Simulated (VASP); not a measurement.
CoGe: relaxation of volume and atoms at fixed shape with LDA

CoGe:

```
Co Ge
1.0
     4.52607    0.00000    0.00000
     0.00000    4.52607    0.00000
     0.00000    0.00000    4.52607
Co Ge
4 4
Direct
  0.13804 0.13804 0.13804
  0.63804 0.36196 0.86196
  0.86196 0.63804 0.36196
  0.36196 0.86196 0.63804
  0.83972 0.83972 0.83972
  0.33972 0.66028 0.16028
  0.16028 0.33972 0.66028
  0.66028 0.16028 0.33972
```

- Program: VASP 6.6.1
- Task: relaxation of volume and atoms at fixed shape
- Functional: LDA
- Potentials or basis: VASP PAW LDA potentials, release 64 (Co, Ge_d)
- Cutoff: 600 eV
- k mesh: 8 × 8 × 8
- Occupations: gaussian, width 0.05 eV
- Spin: no spin polarisation
- Target pressure: 5 GPa
- Dipole correction: no
- Further INCAR settings: ALGO = Normal; EDIFF = 1e-07; IBRION = 2; EDIFFG = -0.01; NSW = 60; ISIF = 8

```yaml
Relaxed_volume: 11.34 Å³/atom
Relaxed_cell: a = 4.493 Å, b = 4.493 Å, c = 4.493 Å, α = 90.00°, β = 90.00°, γ = 90.00°
Space_group_after_relaxing_to_0.1_Å: P2_13 (No. 198)
Energy_change_on_relaxing_the_run_minimises_the_enthalpy: +4.0 meV/atom
Ionic_steps: 11
Pressure_after_relaxing: 5.0 GPa
Band_gap_on_the_k_mesh: zero (bands 46 and 47 overlap by 0.25 eV)
```

The path:
```tsv
step	energy change (eV)	largest force (eV/Å)	pressure (GPa)	volume (Å³)
1	0.0000	0.0343	0.51	92.72
2	0.1613	0.2157	12.10	88.42
3	0.0302	0.1064	4.95	90.92
4	0.0313	0.1078	5.07	90.89
5	0.0311	0.0823	5.02	90.83
6	0.0338	0.0368	5.11	90.67
7	0.0335	0.0327	5.12	90.68
8	0.0290	0.0080	4.76	90.82
9	0.0303	0.0156	4.82	90.78
10	0.0334	0.0151	5.07	90.68
11	0.0319	0.0009	4.98	90.73
```

Final structure:
```cif
data_structure
_symmetry_space_group_name_H-M 'P 1'
_symmetry_Int_Tables_number 1
_cell_length_a 4.4934
_cell_length_b 4.4934
_cell_length_c 4.4934
_cell_angle_alpha 90.000
_cell_angle_beta 90.000
_cell_angle_gamma 90.000
_cell_volume 90.73
loop_
_atom_site_label
_atom_site_type_symbol
_atom_site_fract_x
_atom_site_fract_y
_atom_site_fract_z
_atom_site_occupancy
Co1 Co 0.14045 0.14045 0.14045 1
Co2 Co 0.64045 0.35955 0.85955 1
Co3 Co 0.85955 0.64045 0.35955 1
Co4 Co 0.35955 0.85955 0.64045 1
Ge1 Ge 0.84042 0.84042 0.84042 1
Ge2 Ge 0.34042 0.65958 0.15958 1
Ge3 Ge 0.15958 0.34042 0.65958 1
Ge4 Ge 0.65958 0.15958 0.34042 1
```

Levels at points of the mesh, in eV from the Fermi level:
| k point | band 42 | band 43 | band 44 | band 45 | band 46 | band 47 | band 48 | band 49 | band 50 | band 51 |
| --- | --- | --- | --- | --- | --- | --- | --- | --- | --- | --- |
| (0.00, 0.00, 0.00) | -0.79 | -0.73 | -0.73 | -0.03 | -0.03 | -0.03 | 2.06 | 2.06 | 2.06 | 3.03 |
| (0.50, 0.00, 0.00) | -0.96 | -0.60 | -0.60 | -0.43 | -0.43 | 1.06 | 1.06 | 1.16 | 1.16 | 4.04 |
| (0.50, 0.50, 0.00) | -1.42 | -0.92 | -0.92 | 0.01 | 0.01 | 0.44 | 0.44 | 1.69 | 1.69 | 2.43 |
| (0.50, 0.50, 0.50) | -1.07 | -1.07 | -1.07 | -0.24 | -0.24 | -0.24 | -0.24 | 4.96 | 4.96 | 4.96 |

Run time: 29 min on 1 thread of Intel(R) Xeon(R) Platinum 8259CL CPU @ 2.50GHz (Skylake/Cascade Lake) (shared host), peak memory 0.34 GiB.

Caveat: the cell is relaxed towards a set pressure, so the run minimises the enthalpy, not the energy; the run has no spin polarisation. Spin polarisation is off, so any magnetic state and its effect on volume and gap are missing.
